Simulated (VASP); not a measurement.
# ZnCd7S8 (P3m1) in VASP: a series of runs, part 2 of 2

VASP 6.6.1. Earlier steps stand in the parts before.

## (4) Single point, PBEsol

File INCAR:

```
SYSTEM = ZnCd7S8
  PREC = Accurate
  ENCUT = 520
  EDIFF = 1E-7
  ISMEAR = 0
  SIGMA = 0.02
  LREAL = Auto
  LASPH = .TRUE.
  NELM = 100
  ALGO = Normal
  ISIF = 2
  LWAVE = .FALSE.
  LCHARG = .TRUE.
  GGA = PS
  LELF = .TRUE.
  LVHAR = .TRUE.
  NBANDS = 86
```

File KPOINTS:

```
Automatic mesh
0
G
  2 3 3
  0 0 0
```

File POSCAR:

```
ZnCd7S8
1.0
    0.0000000000      0.0000000000     -6.6457370848
    4.0792941635      7.0655447502      0.0000000000
    4.0792941635     -7.0655447502      0.0000000000
Zn Cd S
1 7 8
Direct
    0.0015828154      0.1666666667      0.3333333333
    0.0015798820      0.1688323903      0.8344161952
    0.0015798820      0.6655838048      0.3311676097
    0.0015798820      0.6655838048      0.8344161952
    0.4982501581      0.3297391365      0.6594782731
    0.4982501581      0.3297391365      0.1702608635
    0.5032901947      0.8333333333      0.6666666667
    0.4982501581      0.8405217269      0.1702608635
    0.6499018323      0.1666666667      0.3333333333
    0.6222171757      0.1695429985      0.8347714992
    0.6222171757      0.6652285008      0.3304570015
    0.6222171757      0.6652285008      0.8347714992
    0.1180980318      0.3239841758      0.6479683516
    0.1180980318      0.3239841758      0.1760158242
    0.1247894148      0.8333333333      0.6666666667
    0.1180980318      0.8520316484      0.1760158242
```

Potentials or basis: VASP PAW PBE potentials, release 64 (Zn, Cd, S).

The run is started by

```bash
cat potpaw_PBE.64/Zn/POTCAR potpaw_PBE.64/Cd/POTCAR potpaw_PBE.64/S/POTCAR > POTCAR
mpirun -np 1 vasp_std > vasp.out
```

OUTCAR:

```text
SYSTEM = ZnCd7S8
   PREC = Accurate
   ENCUT = 520
   EDIFF = 1E-7
   ISMEAR = 0
   LREAL = Auto
   LASPH = .TRUE.
   NELM = 100
   ISIF = 2
   GGA = PS

 ion  position               nearest neighbor table
   1  0.002  0.167  0.333-   9 2.34  14 2.35  13 2.35  16 2.35
   2  0.002  0.169  0.834-  15 2.51  10 2.52  14 2.54  13 2.54
   3  0.002  0.666  0.331-  15 2.51  11 2.52  14 2.54  16 2.54
   4  0.002  0.666  0.834-  15 2.51  12 2.52  13 2.54  16 2.54
   5  0.498  0.330  0.659-  10 2.51  12 2.51   9 2.52  13 2.53
   6  0.498  0.330  0.170-  10 2.51  11 2.51   9 2.52  14 2.53
[... 8 lines left out ...]
  15  0.125  0.833  0.667-   4 2.51   3 2.51   2 2.51   7 2.52
[... 734 lines left out ...]
  Total        0.9034851      0.9034851      0.8012266      0.0000000      0.0000000      0.0000000
  in kB        3.7785726      3.7785726      3.3509048      0.0000000      0.0000000      0.0000000
  external PRESSURE =       3.6360166 kB  Pullay stress =       0.0000000 kB

 VOLUME and BASIS-vectors are now :
 -----------------------------------------------------------------------------
  energy-cutoff  :      520.00
  volume of cell :      383.09
      direct lattice vectors                 reciprocal lattice vectors
     0.000000000  0.000000000 -6.645737085     0.000000000  0.000000000 -0.150472399
     4.079294164  7.065544750  0.000000000     0.122570224  0.070765952  0.000000000
     4.079294164 -7.065544750  0.000000000     0.122570224 -0.070765952  0.000000000

 POSITION                                       TOTAL-FORCE (eV/Angst)
 -----------------------------------------------------------------------------------
      2.03965     -1.17759     -0.01052         0.000000      0.000000      0.001865
      4.09255     -4.70271     -0.01050         0.002831      0.001634     -0.000984
      4.06604      2.36283     -0.01050        -0.002831      0.001634     -0.000984
      6.11894     -1.19289     -0.01050         0.000000     -0.003268     -0.000984
      4.03531     -2.32979     -3.31124        -0.000272      0.000157      0.010091
      2.03965      1.12680     -3.31124         0.000000     -0.000314      0.010091
[... 8 lines left out ...]
      6.11894      1.17759     -0.82932        -0.000000      0.000000      0.000246
      4.19371      4.77642     -0.78485         0.014238      0.008220      0.005153
 -----------------------------------------------------------------------------------
    total drift:                                0.000011     -0.000014     -0.000277

  FREE ENERGIE OF THE ION-ELECTRON SYSTEM (eV)
  ---------------------------------------------------
  free  energy   TOTEN  =       -55.1893049412 eV

  energy  without entropy=      -55.1893049412  energy(sigma->0) =      -55.18930494
```

OSZICAR:

```text
N       E                     dE             d eps       ncg     rms          rms(c)
DAV:   1     0.118140619090E+04    0.11814E+04   -0.68117E+04  1032   0.161E+03
DAV:   2     0.627111716993E+02   -0.11187E+04   -0.10715E+04  1072   0.407E+02
DAV:   3    -0.546847689730E+02   -0.11740E+03   -0.11534E+03  1196   0.128E+02
[... 11 lines left out ...]
DAV:  15    -0.551893063479E+02   -0.18736E-05   -0.83479E-06  1208   0.119E-02    0.165E-02
DAV:  16    -0.551893055070E+02    0.84094E-06   -0.98110E-06  1240   0.130E-02    0.108E-02
DAV:  17    -0.551893055047E+02    0.23047E-08   -0.10996E-06  1152   0.399E-03    0.993E-03
DAV:  18    -0.551893049789E+02    0.52577E-06   -0.26762E-07   808   0.191E-03    0.238E-03
DAV:  19    -0.551893049412E+02    0.37755E-07   -0.11722E-07   696   0.198E-03
   1 F= -.55189305E+02 E0= -.55189305E+02  d E =-.371819E-11
```

stdout:

```text
POSCAR found type information on POSCAR ZnCdS
 POSCAR found :  3 types and      16 ions
 scaLAPACK will be used
 -----------------------------------------------------------------------------
|                                                                             |
|                                                                             |
|     You enforced a specific xc type in the INCAR file but a different       |
|     I HOPE YOU KNOW WHAT YOU ARE DOING!                                     |
|                                                                             |
 -----------------------------------------------------------------------------

 LDA part: xc-table for (Slater+PW92), standard interpolation
 POSCAR, INCAR and KPOINTS ok, starting setup
 FFT: planning ... GRIDC
 FFT: planning ... GRID_SOFT
 FFT: planning ... GRID
 WAVECAR not read
 entering main loop
```

Wall time 4.1 min (1 thread of Intel Xeon 6975P-C (Granite Rapids), shared host); peak memory 0.51 GiB.

What came out:

- Free energy: -55.1893 eV
- Pressure: 0.4 GPa
- Largest force: 0.036 eV/Å
- Band gap on the k mesh: 1.17 eV

Forces on the atoms (eV/Å):
```
Zn   0.000  0.000  0.002
Cd   0.003  0.002 -0.001
Cd  -0.003  0.002 -0.001
Cd   0.000 -0.003 -0.001
Cd   0.000  0.000  0.010
Cd   0.000  0.000  0.010
Cd   0.000  0.000  0.000
Cd   0.000  0.000  0.010
S    0.000  0.000 -0.036
S    0.001  0.001 -0.003
S   -0.001  0.001 -0.003
S    0.000 -0.001 -0.003
S   -0.014  0.008  0.005
S    0.000 -0.016  0.005
S    0.000  0.000  0.000
S    0.014  0.008  0.005
```

Levels at points of the mesh, in eV from the valence-band top:
```
           k point  band 69  band 70  band 71  band 72  band 73  band 74  band 75  band 76
(0.00, 0.00, 0.00)    -0.73    -0.07     0.00     0.00     1.17     2.69     3.53     3.53
(0.50, 0.00, 0.00)    -0.47    -0.47    -0.36    -0.36     2.68     2.91     3.31     3.32
```

Caveat: the k points lie up to 0.47 Å⁻¹ apart; the PAW data sets were made with another functional, which shifts forces and pressure a little.

## (5) Single point, PBEsol

File INCAR:

```
SYSTEM = ZnCd7S8
  ALGO = Normal
  EDIFF = 1E-6
  ENCUT = 520
  GGA = PS
  ISIF = 2
  ISMEAR = 0
  LASPH = .True.
  LCHARG = .False.
  LREAL = Auto
  LWAVE = .False.
  NBANDS = 86
  NELM = 80
  PREC = Accurate
  SIGMA = 0.1
```

File KPOINTS:

```
k-points
0
Gamma
  4 3 3
  0 0 0
```

File POSCAR:

```
ZnCd7S8
1.0
    0.0000000000      0.0000000000     -6.6444863193
    4.0800931099      7.0669285660      0.0000000000
    4.0800931099     -7.0669285660      0.0000000000
Zn Cd S
1 7 8
Direct
    0.0014108236      0.1666666667      0.3333333333
    0.0016569941      0.1688529233      0.8344264617
    0.0016569941      0.6655735383      0.3311470767
    0.0016569941      0.6655735383      0.8344264617
    0.4982657994      0.3297278144      0.6594556288
    0.4982657994      0.3297278144      0.1702721856
    0.5033370097      0.8333333333      0.6666666667
    0.4982657994      0.8405443712      0.1702721856
    0.6496453893      0.1666666667      0.3333333333
    0.6223124987      0.1695150761      0.8347575380
    0.6223124987      0.6652424620      0.3304849239
    0.6223124987      0.6652424620      0.8347575380
    0.1180335698      0.3239449627      0.6478899253
    0.1180335698      0.3239449627      0.1760550373
    0.1248001913      0.8333333333      0.6666666667
    0.1180335698      0.8521100747      0.1760550373
```

The run is started by

```bash
cat potpaw_PBE.64/Zn/POTCAR potpaw_PBE.64/Cd/POTCAR potpaw_PBE.64/S/POTCAR > POTCAR
mpirun -np 1 vasp_std > vasp.out
```

Run time: 5.2 min. Hardware: 1 thread of Intel Xeon 6975P-C (Granite Rapids), shared host; peak memory 0.56 GiB.

The run converged. Its results:

```
Free energy            : -55.1915 eV
Pressure               : 0.4 GPa
Largest force          : 0.039 eV/Å
Band gap on the k mesh : 1.17 eV
```

Forces on the atoms (eV/Å):
```
Zn   0.000  0.000 -0.001
Cd   0.003  0.002 -0.005
Cd  -0.003  0.002 -0.005
Cd   0.000 -0.003 -0.005
Cd   0.004 -0.002  0.006
Cd   0.000  0.005  0.006
Cd   0.000  0.000 -0.001
Cd  -0.004 -0.002  0.006
S    0.000  0.000 -0.039
S    0.004  0.002  0.005
S   -0.004  0.002  0.005
S    0.000 -0.005  0.005
S   -0.018  0.010  0.007
S    0.000 -0.021  0.007
S    0.000  0.000  0.001
S    0.018  0.010  0.007
```

Levels at points of the mesh, in eV from the valence-band top:
```csv
k point,band 69,band 70,band 71,band 72,band 73,band 74,band 75,band 76
"(0.00, 0.00, 0.00)",-0.73,-0.07,0.00,0.00,1.17,2.69,3.53,3.53
"(0.50, 0.00, 0.00)",-0.47,-0.47,-0.36,-0.36,2.68,2.91,3.31,3.32
```

Caveat: the PAW data sets were made with another functional, which shifts forces and pressure a little.

## (6) Single point, PBEsol

This run uses another cell than the first one, of 24.38 Å³/atom.

File INCAR:

```
SYSTEM = ZnCd7S8
PREC = Accurate
ENCUT = 520
EDIFF = 1E-6
ISMEAR = 0
SIGMA = 0.1
LREAL = Auto
LASPH = .True.
NELM = 80
ALGO = Normal
ISIF = 2
LWAVE = .False.
LCHARG = .False.
GGA = PS
NBANDS = 86
```

File KPOINTS:

```
regular mesh
0
Gamma
  4 3 3
  0 0 0
```

File POSCAR:

```
ZnCd7S8
1.0
    0.0000000000      0.0000000000     -6.6701763600
    4.1088365600      7.1167136800      0.0000000000
    4.1088365600     -7.1167136800      0.0000000000
Zn Cd S
1 7 8
Direct
    0.0000000000      0.1666666700      0.3333333300
    0.0000000000      0.1666666700      0.8333333300
    0.0000000000      0.6666666700      0.3333333300
    0.0000000000      0.6666666700      0.8333333300
    0.5000000000      0.3333333300      0.6666666700
    0.5000000000      0.3333333300      0.1666666700
    0.5000000000      0.8333333300      0.6666666700
    0.5000000000      0.8333333300      0.1666666700
    0.6250000000      0.1666666700      0.3333333300
    0.6250000000      0.1666666700      0.8333333300
    0.6250000000      0.6666666700      0.3333333300
    0.6250000000      0.6666666700      0.8333333300
    0.1250000000      0.3333333300      0.6666666700
    0.1250000000      0.3333333300      0.1666666700
    0.1250000000      0.8333333300      0.6666666700
    0.1250000000      0.8333333300      0.1666666700
```

Potentials or basis: VASP PAW PBE potentials, release 64 (Zn, Cd, S).

The run is started by

```bash
cat potpaw_PBE.64/Zn/POTCAR potpaw_PBE.64/Cd/POTCAR potpaw_PBE.64/S/POTCAR > POTCAR
mpirun -np 1 vasp_std > vasp.out
```

Run time: 5.4 min. Hardware: 1 thread of Intel Xeon 6975P-C (Granite Rapids), shared host; peak memory 0.56 GiB.

The run converged. Its results:

```
Free energy            : -54.8491 eV
Pressure               : -0.2 GPa
Largest force          : 1.038 eV/Å
Band gap on the k mesh : 1.13 eV
```

Forces on the atoms (eV/Å):
```
Zn   0.000  0.000  0.008
Cd  -0.030 -0.017 -0.056
Cd   0.030 -0.017 -0.056
Cd   0.000  0.034 -0.056
Cd  -0.018  0.010 -0.099
Cd   0.000 -0.020 -0.099
Cd   0.000  0.000 -0.072
Cd   0.018  0.010 -0.099
S    0.000  0.000 -1.016
S    0.007  0.004  0.084
S   -0.007  0.004  0.084
S    0.000 -0.008  0.084
S   -0.828  0.478  0.406
S    0.000 -0.956  0.406
S    0.000  0.000  0.076
S    0.828  0.478  0.406
```

Stress tensor (GPa, compression positive):
```
-0.43  0.00  0.00
 0.00 -0.43  0.00
 0.00  0.00  0.22
```

Levels at points of the mesh, in eV from the valence-band top:
```csv
k point,band 69,band 70,band 71,band 72,band 73,band 74,band 75,band 76
"(0.00, 0.00, 0.00)",-0.73,-0.05,0.00,0.00,1.13,2.64,3.40,3.72
"(0.50, 0.00, 0.00)",-0.45,-0.45,-0.38,-0.38,2.62,2.85,3.16,3.39
```

Caveat: the PAW data sets were made with another functional, which shifts forces and pressure a little.

## (7) Overview

```tsv
task	cell	k mesh	cutoff (eV)	smearing	gap on the mesh (eV)	pressure (GPa)	largest force (eV/Å)
single point	a = 6.646, b = 8.159, c = 8.159 Å, angles 120.0, 90.0, 90.0°, 16 atoms, atomic positions A	4 × 6 × 6	500	gaussian 0.02 eV	1.17	0.4	0.03
relaxation of cell and atoms	relaxed from a = 6.670, b = 8.218, c = 8.218 Å, angles 120.0, 90.0, 90.0°, 16 atoms, atomic positions B	4 × 3 × 3	500	gaussian 0.1 eV	1.15	-0.1	0.05
single point	a = 6.646, b = 8.159, c = 8.159 Å, angles 120.0, 90.0, 90.0°, 16 atoms, atomic positions A	2 × 3 × 3	520	gaussian 0.02 eV	1.17	0.4	0.04
single point	a = 6.644, b = 8.160, c = 8.160 Å, angles 120.0, 90.0, 90.0°, 16 atoms, atomic positions A	4 × 3 × 3	520	gaussian 0.1 eV	1.17	0.4	0.04
single point	a = 6.670, b = 8.218, c = 8.218 Å, angles 120.0, 90.0, 90.0°, 16 atoms, atomic positions B	4 × 3 × 3	520	gaussian 0.1 eV	1.13	-0.2	1.04
```

Alike in all rows: level PBEsol; potentials or basis VASP PAW PBE potentials, release 64 (Zn, Cd, S); no spin polarisation.

Caveats: some runs use coarse meshes; the PAW data sets were made with another functional, which shifts forces and pressure a little; the relaxation stopped at a loose force limit of 0.05 eV/Å, so its end isn't a converged minimum (at least some runs).

Absolute energies hang on the potentials; compare differences alone.
